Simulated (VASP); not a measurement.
# CsRbCl3 (Pm-3m) in VASP: further runs

The runs below take CsRbCl3 through single point, with LDA.

Everything below comes from runs of VASP 6.6.1. Logs are shortened: lines on timing, memory, paths and dates and some standing lists are left out, and cuts for length are marked.

### 1 The cell of the first run

The structure is cubic, space group Pm-3m (No. 221). The conventional cell has a = 5.696 Å, b = 5.696 Å, c = 5.696 Å, α = 90.00°, β = 90.00°, γ = 90.00°. Cs (site symmetry m-3m) has 12 Cl at 4.03 Å and 8 Rb at 4.93 Å within 5.3 Å. Rb (site symmetry m-3m) has 6 Cl at 2.85 Å within 3.8 Å. Cl (site symmetry 4/mmm) has 2 Rb at 2.85 Å within 3.8 Å.

### 2 Single point, LDA, collinear spin

The input, INCAR:

```
SYSTEM = CsRbCl3
  PREC = Accurate
  ENCUT = 500
  EDIFF = 1E-6
  ISMEAR = -1
  SIGMA = 0.1
  LREAL = .FALSE.
  LASPH = .TRUE.
  NELM = 200
  ALGO = Normal
  ISIF = 2
  LWAVE = .FALSE.
  LCHARG = .FALSE.
  ISPIN = 2
  MAGMOM = 0 0.04 0.12 0.12 0.12
  LORBIT = 11
  NBANDS = 32
  GGA_COMPAT = .FALSE.
```

The input, KPOINTS:

```
Automatic mesh
0
G
  3 3 3
  0 0 0
```

The input, POSCAR:

```
CsRbCl3
1.0
    5.6959010000      0.0000000000      0.0000000000
    0.0000000000      5.6959010000      0.0000000000
    0.0000000000      0.0000000000      5.6959010000
Cs Rb Cl
1 1 3
Direct
    0.0000000000      0.0000000000      0.0000000000
    0.5000000000      0.5000000000      0.5000000000
    0.0000000000      0.5000000000      0.5000000000
    0.5000000000      0.0000000000      0.5000000000
    0.5000000000      0.5000000000      0.0000000000
```

Potentials or basis: VASP PAW LDA potentials, release 64 (Cs_sv, Rb_sv, Cl).

Started as:

```bash
cat potpaw_LDA.64/Cs_sv/POTCAR potpaw_LDA.64/Rb_sv/POTCAR potpaw_LDA.64/Cl/POTCAR > POTCAR
mpirun -np 1 vasp_std > vasp.out
```

OUTCAR:

```text
SYSTEM = CsRbCl3
   PREC = Accurate
   ENCUT = 500
   EDIFF = 1E-6
   ISMEAR = -1
   LREAL = .FALSE.
   LASPH = .TRUE.
   NELM = 200
   ISIF = 2
   ISPIN = 2
   LORBIT = 11

 ion  position               nearest neighbor table
   1  0.000  0.000  0.000-
   2  0.500  0.500  0.500-   3 2.85   4 2.85   5 2.85   5 2.85   4 2.85   3 2.85
   3  0.000  0.500  0.500-   2 2.85   2 2.85
   4  0.500  0.000  0.500-   2 2.85   2 2.85
   5  0.500  0.500  0.000-   2 2.85   2 2.85

  LATTYP: Found a simple cubic cell.
 ALAT       =     5.6959010000

  Lattice vectors:

 A1 = (   5.6959010000,   0.0000000000,   0.0000000000)
 A2 = (   0.0000000000,   5.6959010000,   0.0000000000)
 A3 = (   0.0000000000,   0.0000000000,   5.6959010000)

Analysis of symmetry for initial positions (statically):
=====================================================================
 Subroutine PRICEL returns:
 Original cell was already a primitive cell.

 Routine SETGRP: Setting up the symmetry group for a
 simple cubic supercell.

 Subroutine GETGRP returns: Found 48 space group operations
 (whereof 48 operations were pure point group operations)
 out of a pool of 48 trial point group operations.

The static configuration has the point symmetry O_h .

Analysis of symmetry for dynamics (positions and initial velocities):
=====================================================================
 Subroutine PRICEL returns:
 Original cell was already a primitive cell.

 Routine SETGRP: Setting up the symmetry group for a
 simple cubic supercell.

 Subroutine GETGRP returns: Found 48 space group operations
 (whereof 48 operations were pure point group operations)
 out of a pool of 48 trial point group operations.

The dynamic configuration has the point symmetry O_h .

Analysis of structural, dynamic, and magnetic symmetry:
=====================================================================
 Subroutine PRICEL returns:
 Original cell was already a primitive cell.

 Routine SETGRP: Setting up the symmetry group for a
 simple cubic supercell.

 Subroutine GETGRP returns: Found 48 space group operations
 (whereof 48 operations were pure point group operations)
 out of a pool of 48 trial point group operations.

The overall configuration has the point symmetry O_h .

 Subroutine INISYM returns: Found 48 space group operations
 (whereof 48 operations are pure point group operations),
 and found     1 'primitive' translations

----------------------------------------------------------------------------------------

                                     Primitive cell

  volume of cell :     184.7938

  direct lattice vectors                    reciprocal lattice vectors
     5.695901000  0.000000000  0.000000000     0.175564849  0.000000000  0.000000000
     0.000000000  5.695901000  0.000000000     0.000000000  0.175564849  0.000000000
     0.000000000  0.000000000  5.695901000     0.000000000  0.000000000  0.175564849

  length of vectors
     5.695901000  5.695901000  5.695901000     0.175564849  0.175564849  0.175564849

  position of ions in fractional coordinates (direct lattice)
     0.000000000  0.000000000  0.000000000
     0.500000000  0.500000000  0.500000000
     0.000000000  0.500000000  0.500000000
     0.500000000  0.000000000  0.500000000
     0.500000000  0.500000000  0.000000000

  ion indices of the primitive-cell ions
   primitive index   ion index
                 1           1
                 2           2
                 3           3
                 4           4
                 5           5

----------------------------------------------------------------------------------------

 KPOINTS: Automatic mesh

Automatic generation of k-mesh.
 Grid dimensions read from file:
 generate k-points for:    3    3    3

 Generating k-lattice:

  Cartesian coordinates                     Fractional coordinates (reciprocal lattice)
     0.058521616  0.000000000  0.000000000     0.333333333  0.000000000  0.000000000
     0.000000000  0.058521616  0.000000000     0.000000000  0.333333333  0.000000000
     0.000000000  0.000000000  0.058521616     0.000000000  0.000000000  0.333333333

  Length of vectors
     0.058521616  0.058521616  0.058521616

  Shift w.r.t. Gamma in fractional coordinates (k-lattice)
     0.000000000  0.000000000  0.000000000

 Subroutine IBZKPT returns following result:
 ===========================================

 Found      4 irreducible k-points:

 Following reciprocal coordinates:
            Coordinates               Weight
  0.000000  0.000000  0.000000      1.000000
  0.333333  0.000000  0.000000      6.000000
  0.333333  0.333333  0.000000     12.000000
  0.333333  0.333333  0.333333      8.000000
   k-points           NKPTS =      4   k-points in BZ     NKDIM =      4   number of bands    NBANDS=     32
   number of dos      NEDOS =    301   number of ions     NIONS =      5
   total plane-waves  NPLWV =  74088
   dimension x,y,z NGX =    42 NGY =   42 NGZ =   42
   dimension x,y,z NGXF=    84 NGYF=   84 NGZF=   84
   ions per type =               1   1   3
   NGX,Y,Z   is equivalent  to a cutoff of  12.26, 12.26, 12.26 a.u.
   NGXF,Y,Z  is equivalent  to a cutoff of  24.52, 24.52, 24.52 a.u.
 SYSTEM =  CsRbCl3
   PREC   = accura    normal or accurate (medium, high low for compatibility)
   ISTART =      0    job   : 0-new  1-cont  2-samecut
   ICHARG =      2    charge: 1-file 2-atom 10-const
   ISPIN  =      2    spin polarized calculation?
   LNONCOLLINEAR =      F non collinear calculations
   LSORBIT =      F    spin-orbit coupling
   LASPH  =      T    aspherical Exc in radial PAW
   ENCUT  =  500.0 eV  36.75 Ry    6.06 a.u.  10.38 10.38 10.38*2*pi/ulx,y,z
   NELM   =    200;   NELMIN=  2; NELMDL= -5     # of ELM steps
   EDIFF  = 0.1E-05   stopping-criterion for ELM
   LREAL  =      F    real-space projection
   EDIFFG = 0.1E-04   stopping-criterion for IOM
   NSW    =      0    number of steps for IOM
   IBRION =     -1    ionic relax: 0-MD 1-quasi-New 2-CG
   NFREE  =      0    steps in history (QN), initial steepest desc. (CG)
   ISIF   =      2    stress and relaxation
   ISYM   =      2    0-nonsym 1-usesym 2-fastsym
   POTIM  = 0.5000    time-step for ionic-motion
   TEBEG  =    0.0;   TEEND  =   0.0 temperature during run
   PSTRESS=    0.0 pullay stress
   NELECT =      39.0000    total number of electrons
   NUPDOWN=      -1.0000    fix difference up-down
   EMIN   =  10.00;   EMAX   =-10.00  energy-range for DOS
   EFERMI =   0.00;   METHOD = LEGACY
   ISMEAR =    -1;   SIGMA  =   0.10  broadening in eV -4-tet -1-fermi 0-gaus
   EFERMI_NEDOS =   21; number of points for ismear=-14 and -15
   IALGO  =     38    algorithm
   IMIX   =      4    mixing-type and parameters
     AMIX     =   0.40;   BMIX     =  1.00
     AMIX_MAG =   1.60;   BMIX_MAG =  1.00
  volume/ion in A,a.u.               =      36.96       249.41
  Fermi-wavevector in a.u.,A,eV,Ry     =   0.974692  1.841900 12.925860  0.950024
  Thomas-Fermi vector in A             =   2.105172
   LORBIT       =     11    0 simple, 1 ext, 2 COOP (PROOUT), +10 PAW based schemes
   GGA     = CA    functional components
   LHFCALC =     F    Hartree Fock is set to
   AEXX    =    0.0000 exact exchange contribution
   IVDW    =     0    specifies the selected vdW correction
   LEPSILON=     F    determine dielectric tensor
   LRPA    =     F    only Hartree local field effects (RPA)
 spin polarized calculation
  energy-cutoff  :      500.00
  volume of cell :      184.79
 maximum number of plane-waves:      4701
 NGX is ok and might be reduce to    42

 number of electron      38.9999999 magnetization       0.0852573

 Free energy of the ion-electron system (eV)
  ---------------------------------------------------
  ext. energy  EPLUGINS =         0.00000000
  ---------------------------------------------------
  free energy    TOTEN  =       -15.07364678 eV

  energy without entropy =      -14.87527090  energy(sigma->0) =      -14.97445884

 E-fermi :  -1.7650     XC(G=0):  -7.8833

 val. band max:       -1.7692734572   @ k =   0.3333   0.0000   0.0000
 cond. band min:      -1.7441254939   @ k =   0.0000   0.0000   0.0000
 fundamental gap:      0.0251479633
 Fermi energy:        -1.7650072961

 spin component 1

 k-point     1 :       0.0000    0.0000    0.0000
  band No.  band energies     occupation
      1     -25.1344      1.00000
      2     -21.0819      1.00000
      3     -14.2910      1.00000
      4     -14.1723      1.00000
      5     -14.1723      1.00000
      6      -9.7812      1.00000
[... 125 lines left out ...]
     30       7.8913      0.00000
     31       8.4316      0.00000
 Fermi energy:        -1.7650072961

 spin component 2

 k-point     1 :       0.0000    0.0000    0.0000
  band No.  band energies     occupation
      1     -25.1278      1.00000
      2     -21.0820      1.00000
      3     -14.2683      1.00000
      4     -14.1489      1.00000
      5     -14.1489      1.00000
      6      -9.7737      1.00000
[... 125 lines left out ...]
     30       7.8976      0.00000
     31       8.4347      0.00000
 [bands above 31 left out]

------------------------ aborting loop because EDIFF is reached ----------------------------------------

  FORCE on cell =-STRESS in cart. coord.  units (eV):
  Direction    XX          YY          ZZ          XY          YZ          ZX
  --------------------------------------------------------------------------------------
  -------------------------------------------------------------------------------------
  Total        0.3979408      0.3979408      0.3979408      0.0000000      0.0000000     -0.0000000
  in kB        3.4501797      3.4501797      3.4501797      0.0000000      0.0000000     -0.0000000
  external PRESSURE =       3.4501797 kB  Pullay stress =       0.0000000 kB

 VOLUME and BASIS-vectors are now :
 -----------------------------------------------------------------------------
  energy-cutoff  :      500.00
  volume of cell :      184.79
      direct lattice vectors                 reciprocal lattice vectors
     5.695901000  0.000000000  0.000000000     0.175564849  0.000000000  0.000000000
     0.000000000  5.695901000  0.000000000     0.000000000  0.175564849  0.000000000
     0.000000000  0.000000000  5.695901000     0.000000000  0.000000000  0.175564849

 POSITION                                       TOTAL-FORCE (eV/Angst)
 -----------------------------------------------------------------------------------
      0.00000      0.00000      0.00000         0.000000      0.000000      0.000000
      2.84795      2.84795      2.84795         0.000000      0.000000      0.000000
      0.00000      2.84795      2.84795         0.000000      0.000000      0.000000
      2.84795      0.00000      2.84795         0.000000      0.000000      0.000000
      2.84795      2.84795      0.00000         0.000000      0.000000      0.000000
 -----------------------------------------------------------------------------------
    total drift:                                0.000000     -0.000000     -0.000000

  FREE ENERGIE OF THE ION-ELECTRON SYSTEM (eV)
  ---------------------------------------------------
  free  energy   TOTEN  =       -15.0736467812 eV

  energy  without entropy=      -14.8752708965  energy(sigma->0) =      -14.97445884

 total charge

# of ion       s       p       d       tot
------------------------------------------
    1        1.825   4.687   0.011   6.523
    2        1.958   5.307   0.077   7.341
    3        1.601   3.458   0.000   5.058
    4        1.601   3.458   0.000   5.058
    5        1.601   3.458   0.000   5.058
--------------------------------------------------
tot          8.586  20.366   0.088  29.040

 magnetization (x)

# of ion       s       p       d       tot
------------------------------------------
    1       -0.000  -0.000  -0.000  -0.000
    2       -0.000   0.007  -0.000   0.007
    3        0.000   0.020   0.000   0.020
    4        0.000   0.020   0.000   0.020
    5        0.000   0.020   0.000   0.020
--------------------------------------------------
tot          0.001   0.066  -0.000   0.067
```

It took 64 s on 1 thread of Intel Xeon 8481C, shared host; peak memory 0.23 GiB.

Results:

* Free energy: -15.0736 eV
* Pressure: 0.3 GPa
* Net moment: 0.09 μB per cell
* Valence electrons inside the program's atomic spheres: Cs 6.52; Rb 7.34; Cl 5.06

Caveat: the k points lie up to 0.37 Å⁻¹ apart; spin-orbit coupling is left out, which moves the levels of the heavy elements.

### 3 Single point, LDA

The input, INCAR:

```
SYSTEM = CsRbCl3
ALGO = Normal ; EDIFF = 1E-6
ENCUT = 500 ; GGA_COMPAT = .False.
ISIF = 2 ; ISMEAR = -5
LASPH = .True. ; LCHARG = .False.
LREAL = .False. ; LWAVE = .False.
NBANDS = 28 ; NELM = 120
PREC = Accurate ; SIGMA = 0.1
```

The input, KPOINTS:

```
k-points
0
Gamma
  3 3 3
  0 0 0
```

POSCAR is that of step 2.

Potentials or basis: VASP PAW LDA potentials, release 64 (Cs_sv, Rb_sv, Cl).

Started as:

```bash
cat potpaw_LDA.64/Cs_sv/POTCAR potpaw_LDA.64/Rb_sv/POTCAR potpaw_LDA.64/Cl/POTCAR > POTCAR
mpirun -np 1 vasp_std > vasp.out
```

Wall time 58 s (1 thread of Intel Xeon 8481C, shared host); peak memory 0.22 GiB.

It converged, with:

```yaml
Free_energy: -14.9381 eV
Pressure: -0.1 GPa
Band_gap_on_the_k_mesh: zero (an odd number of electrons rules out a gap without spin polarisation)
```

Levels at points of the mesh, in eV from the Fermi level:
| k point | band 16 | band 17 | band 18 | band 19 | band 20 | band 21 |
| --- | --- | --- | --- | --- | --- | --- |
| (0.00, 0.00, 0.00) | -0.38 | -0.38 | 0.07 | 0.07 | 0.07 | 4.93 |

Caveat: the k points lie up to 0.37 Å⁻¹ apart, too coarse for converged energies and pressures of a metal; spin-orbit coupling is left out, which moves the levels of the heavy elements; an odd number of electrons without spin polarisation forces a metal; a magnetic or distorted state may lie lower; tetrahedron occupations give inexact forces and stress in metals.

The gap in the log of VASP goes by the Fermi energy; the results here count the filled bands.